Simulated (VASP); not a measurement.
Set up this calculation in VASP 6.6.1, as the native input.

* Task: single point
* Functional: PBEsol
* Potentials or basis: VASP PAW PBE potentials, release 64 (Mg, S)
* Cutoff: 600 eV
* k mesh: 6 × 4 × 6
* Occupations: gaussian, width 0.02 eV
* Spin: no spin polarisation
* Dipole correction: no
* Further INCAR settings: ALGO = Normal; EDIFF = 1e-06; NBANDS = 16

The structure of MgS lies in POSCAR:

```
MgS
1.0
    4.0576180944      0.0000000000      0.0000000000
    0.0000000000      5.7383385431      0.0000000000
    0.0000000000      0.0000000000      3.9414969583
Mg S
2 2
Direct
    0.0000000000      0.0026592497      0.0000000000
    0.5000000000      0.5026592497      0.5000000000
    0.5000000000      0.2473407503      0.0000000000
    0.0000000000      0.7473407503      0.5000000000
```

These files were run (other wordings do the same):

INCAR

```
SYSTEM = MgS
PREC = Accurate ; ENCUT = 600
EDIFF = 1E-6 ; ISMEAR = 0
SIGMA = 0.02 ; LREAL = .False.
LASPH = .True. ; NELM = 120
ALGO = Normal ; ISIF = 2
LWAVE = .False. ; LCHARG = .False.
GGA = PS ; NBANDS = 16
GGA_COMPAT = .False.
```

KPOINTS

```
Automatic mesh
0
Gamma
  6 4 6
  0 0 0
```

Potentials or basis: VASP PAW PBE potentials, release 64 (Mg, S).

The run is started by

```console
$ cat potpaw_PBE.64/Mg/POTCAR potpaw_PBE.64/S/POTCAR > POTCAR
$ mpirun -np 1 vasp_std > vasp.out
```

It gave:

```yaml
Pressure: -1.0 GPa
Band_gap_on_the_k_mesh: 3.13 eV
```

Caveat: the PAW data sets were made with another functional, which shifts forces and pressure a little.

It took 85 s on 1 thread of Intel(R) Xeon(R) Processor (Emerald Rapids), on a shared host, peak memory 0.26 GiB.
